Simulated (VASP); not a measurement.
# CsMoO6 (Fm-3m) in VASP: single point with PBE

Aim: the single point of CsMoO6 with PBE.

Program: VASP 6.6.1. These are calculated values, not measurements. Logs are shortened: lines on timing, memory, paths and dates and some standing lists are left out, and cuts for length are marked.

## (1) The cell of the first run

It takes space group Fm-3m (No. 225, cubic). The conventional cell has a = 10.097 Å, b = 10.097 Å, c = 10.097 Å, α = 90.00°, β = 90.00°, γ = 90.00°. Cs (site symmetry m-3m) has 6 O at 3.16 Å within 4.2 Å. Within 2.5 Å of Mo (site symmetry m-3m) lie 6 O at 1.88 Å. Within 2.5 Å of O (site symmetry 4mm) lie 1 Mo at 1.88 Å.

## (2) Single point, PBE

INCAR reads:

```
PREC = Accurate ; ENCUT = 600
EDIFF = 1E-6 ; ISMEAR = 0
SIGMA = 0.1 ; LREAL = False
LASPH = True ; NELM = 120
ALGO = Normal ; ISIF = 2
LWAVE = False ; LCHARG = False
GGA = PE ; ISYM = 0
NBANDS = 40 ; GGA_COMPAT = False
KPAR = 4
```

KPOINTS reads:

```
Automatic mesh
0
Gamma
  6 6 6
```

POSCAR reads:

```
CsMoO6
1.0
    0.0000000000      5.0487495286      5.0487495286
    5.0487495286      0.0000000000      5.0487495286
    5.0487495286      5.0487495286      0.0000000000
Cs Mo O
1 1 6
Direct
    0.0000000000      0.0000000000      0.0000000000
    0.5000000000      0.5000000000      0.5000000000
    0.3133381217      0.3133381217      0.6866618783
    0.6866618783      0.6866618783      0.3133381217
    0.6866618783      0.3133381217      0.3133381217
    0.3133381217      0.6866618783      0.6866618783
    0.3133381217      0.6866618783      0.3133381217
    0.6866618783      0.3133381217      0.6866618783
```

Potentials or basis: VASP PAW PBE potentials, release 64 (Cs_sv, Mo_sv, O).

Run with:

```bash
$ cat potpaw_PBE.64/Cs_sv/POTCAR potpaw_PBE.64/Mo_sv/POTCAR potpaw_PBE.64/O/POTCAR > POTCAR
$ mpirun -np 4 vasp_std > vasp.out
```

OUTCAR:

```text
PREC = Accurate
   ENCUT = 600
   EDIFF = 1E-6
   ISMEAR = 0
   LREAL = False
   LASPH = True
   NELM = 120
   ISIF = 2
   GGA = PE
   ISYM = 0

 ion  position               nearest neighbor table
   1  0.000  0.000  0.000-
   2  0.500  0.500  0.500-   3 1.88   4 1.88   5 1.88   6 1.88   7 1.88   8 1.88
   3  0.313  0.313  0.687-   2 1.88
   4  0.687  0.687  0.313-   2 1.88
   5  0.687  0.313  0.313-   2 1.88
   6  0.313  0.687  0.687-   2 1.88
   7  0.313  0.687  0.313-   2 1.88
   8  0.687  0.313  0.687-   2 1.88

IMPORTANT INFORMATION: All symmetrisations will be switched off!
NOSYMM: (Re-)initialisation of all symmetry stuff for point group C_1.

----------------------------------------------------------------------------------------

                                     Primitive cell

  volume of cell :     257.3840

  direct lattice vectors                    reciprocal lattice vectors
     0.000000000  5.048749529  5.048749529    -0.099034424  0.099034424  0.099034424
     5.048749529  0.000000000  5.048749529     0.099034424 -0.099034424  0.099034424
     5.048749529  5.048749529  0.000000000     0.099034424  0.099034424 -0.099034424

  length of vectors
     7.140010056  7.140010056  7.140010056     0.171532654  0.171532654  0.171532654

  position of ions in fractional coordinates (direct lattice)
     0.000000000  0.000000000  0.000000000
     0.500000000  0.500000000  0.500000000
     0.313338122  0.313338122  0.686661878
     0.686661878  0.686661878  0.313338122
     0.686661878  0.313338122  0.313338122
     0.313338122  0.686661878  0.686661878
     0.313338122  0.686661878  0.313338122
     0.686661878  0.313338122  0.686661878

  ion indices of the primitive-cell ions
   primitive index   ion index
                 1           1
                 2           2
                 3           3
                 4           4
                 5           5
                 6           6
                 7           7
                 8           8

----------------------------------------------------------------------------------------

 KPOINTS: Automatic mesh

Automatic generation of k-mesh.
 Grid dimensions read from file:
 generate k-points for:    6    6    6

 Generating k-lattice:

  Cartesian coordinates                     Fractional coordinates (reciprocal lattice)
    -0.016505737  0.016505737  0.016505737     0.166666667  0.000000000  0.000000000
     0.016505737 -0.016505737  0.016505737     0.000000000  0.166666667  0.000000000
     0.016505737  0.016505737 -0.016505737     0.000000000  0.000000000  0.166666667

  Length of vectors
     0.028588776  0.028588776  0.028588776

  Shift w.r.t. Gamma in fractional coordinates (k-lattice)
     0.000000000  0.000000000  0.000000000

 Subroutine IBZKPT returns following result:
 ===========================================

 Found    112 irreducible k-points:

 Following reciprocal coordinates:
            Coordinates               Weight
  0.000000  0.000000  0.000000      1.000000
  0.166667  0.000000  0.000000      2.000000
  0.000000  0.166667  0.000000      2.000000
  0.000000  0.000000  0.166667      2.000000
  0.166667  0.166667  0.166667      2.000000
  0.333333  0.000000  0.000000      2.000000
[... 16 lines left out ...]
  0.166667 -0.166667 -0.166667      2.000000
  0.333333  0.333333  0.166667      2.000000
 [... further k-points ...]
   k-points           NKPTS =    112   k-points in BZ     NKDIM =    112   number of bands    NBANDS=     40
   number of dos      NEDOS =    301   number of ions     NIONS =      8
   total plane-waves  NPLWV = 216000
   dimension x,y,z NGX =    60 NGY =   60 NGZ =   60
   dimension x,y,z NGXF=   120 NGYF=  120 NGZF=  120
   ions per type =               1   1   6
   NGX,Y,Z   is equivalent  to a cutoff of  13.97, 13.97, 13.97 a.u.
   NGXF,Y,Z  is equivalent  to a cutoff of  27.94, 27.94, 27.94 a.u.
 SYSTEM =  unknown system
   PREC   = accura    normal or accurate (medium, high low for compatibility)
   ISTART =      0    job   : 0-new  1-cont  2-samecut
   ICHARG =      2    charge: 1-file 2-atom 10-const
   ISPIN  =      1    spin polarized calculation?
   LNONCOLLINEAR =      F non collinear calculations
   LSORBIT =      F    spin-orbit coupling
   LASPH  =      T    aspherical Exc in radial PAW
   ENCUT  =  600.0 eV  44.10 Ry    6.64 a.u.  14.26 14.26 14.26*2*pi/ulx,y,z
   NELM   =    120;   NELMIN=  2; NELMDL= -5     # of ELM steps
   EDIFF  = 0.1E-05   stopping-criterion for ELM
   LREAL  =      F    real-space projection
   EDIFFG = 0.1E-04   stopping-criterion for IOM
   NSW    =      0    number of steps for IOM
   IBRION =     -1    ionic relax: 0-MD 1-quasi-New 2-CG
   NFREE  =      0    steps in history (QN), initial steepest desc. (CG)
   ISIF   =      2    stress and relaxation
   ISYM   =      0    0-nonsym 1-usesym 2-fastsym
   POTIM  = 0.5000    time-step for ionic-motion
   TEBEG  =    0.0;   TEEND  =   0.0 temperature during run
   PSTRESS=    0.0 pullay stress
   NELECT =      59.0000    total number of electrons
   NUPDOWN=      -1.0000    fix difference up-down
   EMIN   =  10.00;   EMAX   =-10.00  energy-range for DOS
   EFERMI =   0.00;   METHOD = LEGACY
   ISMEAR =     0;   SIGMA  =   0.10  broadening in eV -4-tet -1-fermi 0-gaus
   EFERMI_NEDOS =   21; number of points for ismear=-14 and -15
   IALGO  =     38    algorithm
   IMIX   =      4    mixing-type and parameters
     AMIX     =   0.40;   BMIX     =  1.00
     AMIX_MAG =   1.60;   BMIX_MAG =  1.00
  volume/ion in A,a.u.               =      32.17       217.11
  Fermi-wavevector in a.u.,A,eV,Ry     =   1.001917  1.893348 13.658036  1.003837
  Thomas-Fermi vector in A             =   2.134370
   LORBIT       =      0    0 simple, 1 ext, 2 COOP (PROOUT), +10 PAW based schemes
   GGA     = PE    functional components
   LHFCALC =     F    Hartree Fock is set to
   AEXX    =    0.0000 exact exchange contribution
   IVDW    =     0    specifies the selected vdW correction
   LEPSILON=     F    determine dielectric tensor
   LRPA    =     F    only Hartree local field effects (RPA)
 non-spin polarized calculation
 Gauss-broadening in eV      SIGMA  =   0.10
  energy-cutoff  :      600.00
  volume of cell :      257.38
 maximum number of plane-waves:      8616
 NGX is ok and might be reduce to    60
   NGX = 29   NGY = 29   NGZ = 29

 number of electron      59.0000014 magnetization

 Free energy of the ion-electron system (eV)
  ---------------------------------------------------
  ext. energy  EPLUGINS =         0.00000000
  ---------------------------------------------------
  free energy    TOTEN  =       -45.08635760 eV

  energy without entropy =      -44.98298356  energy(sigma->0) =      -45.03467058

 E-fermi :  -3.8646     XC(G=0):  -6.0092

 val. band max:       -4.1677795011   @ k =   0.0000   0.0000   0.0000
 cond. band min:      -3.8308411289   @ k =   0.5000   0.0000   0.5000
 fundamental gap:      0.3369383722
 Fermi energy:        -3.8646338302

 k-point     1 :       0.0000    0.0000    0.0000
  band No.  band energies     occupation
      1     -64.7679      2.00000
      2     -38.9715      2.00000
      3     -38.9715      2.00000
      4     -38.9715      2.00000
      5     -21.9613      2.00000
      6     -20.4361      2.00000
[... 32 lines left out ...]
     39       4.7947      0.00000
     40       4.7947      0.00000

 k-point     2 :       0.1667    0.0000    0.0000
  band No.  band energies     occupation
      1     -64.7679      2.00000
      2     -38.9715      2.00000
      3     -38.9715      2.00000
      4     -38.9715      2.00000
      5     -21.9598      2.00000
      6     -20.4409      2.00000
[... 32 lines left out ...]
     39       4.5235      0.00000
     40       4.8261      0.00000

 k-point     3 :       0.0000    0.1667    0.0000
  band No.  band energies     occupation
      1     -64.7679      2.00000
      2     -38.9715      2.00000
      3     -38.9715      2.00000
      4     -38.9715      2.00000
      5     -21.9598      2.00000
      6     -20.4409      2.00000
[... 32 lines left out ...]
     39       4.5235      0.00000
     40       4.8261      0.00000

 k-point     4 :       0.0000    0.0000    0.1667
  band No.  band energies     occupation
      1     -64.7679      2.00000
      2     -38.9715      2.00000
      3     -38.9715      2.00000
      4     -38.9715      2.00000
      5     -21.9598      2.00000
      6     -20.4409      2.00000
[... 32 lines left out ...]
     39       4.5235      0.00000
     40       4.8261      0.00000
[... 772 lines left out ...]
     39       4.6835      0.00000
     40       4.9125      0.00000

 k-point    23 :       0.1667   -0.1667   -0.1667
  band No.  band energies     occupation
      1     -64.7679      2.00000
      2     -38.9715      2.00000
      3     -38.9715      2.00000
      4     -38.9715      2.00000
      5     -21.9579      2.00000
      6     -20.4484      2.00000
[... 32 lines left out ...]
     39       4.6835      0.00000
     40       4.9122      0.00000

 k-point    24 :       0.3333    0.3333    0.1667
  band No.  band energies     occupation
      1     -64.7679      2.00000
      2     -38.9715      2.00000
      3     -38.9715      2.00000
      4     -38.9715      2.00000
      5     -21.9579      2.00000
      6     -20.4484      2.00000
[... 32 lines left out ...]
     39       4.6835      0.00000
     40       4.9124      0.00000

 [... further k-points ...]

------------------------ aborting loop because EDIFF is reached ----------------------------------------

  FORCE on cell =-STRESS in cart. coord.  units (eV):
  Direction    XX          YY          ZZ          XY          YZ          ZX
  --------------------------------------------------------------------------------------
  -------------------------------------------------------------------------------------
  Total        0.0694362      0.0700450      0.0701599      0.0000112      0.0000063      0.0000109
  in kB        0.4322299      0.4360201      0.4367352      0.0000696      0.0000391      0.0000678
  external PRESSURE =       0.4349951 kB  Pullay stress =       0.0000000 kB

 VOLUME and BASIS-vectors are now :
 -----------------------------------------------------------------------------
  energy-cutoff  :      600.00
  volume of cell :      257.38
      direct lattice vectors                 reciprocal lattice vectors
     0.000000000  5.048749529  5.048749529    -0.099034424  0.099034424  0.099034424
     5.048749529  0.000000000  5.048749529     0.099034424 -0.099034424  0.099034424
     5.048749529  5.048749529  0.000000000     0.099034424  0.099034424 -0.099034424

 POSITION                                       TOTAL-FORCE (eV/Angst)
 -----------------------------------------------------------------------------------
      0.00000      0.00000      0.00000        -0.000001      0.000016      0.000025
      5.04875      5.04875      5.04875         0.000029     -0.000035     -0.000074
      5.04875      5.04875      3.16393        -0.000003      0.000005     -0.060759
      5.04875      5.04875      6.93357        -0.000005      0.000003      0.060792
      3.16393      5.04875      5.04875        -0.060738      0.000003      0.000004
      6.93357      5.04875      5.04875         0.060728      0.000005      0.000005
      5.04875      3.16393      5.04875        -0.000006     -0.060742      0.000004
      5.04875      6.93357      5.04875        -0.000004      0.060745      0.000003
 -----------------------------------------------------------------------------------
    total drift:                                0.000001      0.000008      0.000002

  FREE ENERGIE OF THE ION-ELECTRON SYSTEM (eV)
  ---------------------------------------------------
  free  energy   TOTEN  =       -45.0863575995 eV

  energy  without entropy=      -44.9829835591  energy(sigma->0) =      -45.03467058
```

Wall time 9.4 min (4 MPI ranks of Intel Xeon Platinum 8375C at 2.90GHz (Ice Lake), shared host); peak memory 1.3 GiB.

Results:

```
Free energy            : -45.0864 eV
Pressure               : 0.0 GPa
Largest force          : 0.061 eV/Å
Band gap on the k mesh : zero (an odd number of electrons rules out a gap without spin polarisation)
```

Forces on the atoms (eV/Å):
```
Cs   0.000  0.000  0.000
Mo   0.000  0.000  0.000
O    0.000  0.000 -0.061
O    0.000  0.000  0.061
O   -0.061  0.000  0.000
O    0.061  0.000  0.000
O    0.000 -0.061  0.000
O    0.000  0.061  0.000
```

Caveat: spin-orbit coupling is left out, which moves the levels of the heavy elements; an odd number of electrons without spin polarisation forces a metal; a magnetic or distorted state may lie lower.

The gap in the log of VASP goes by the Fermi energy; the results here count the filled bands.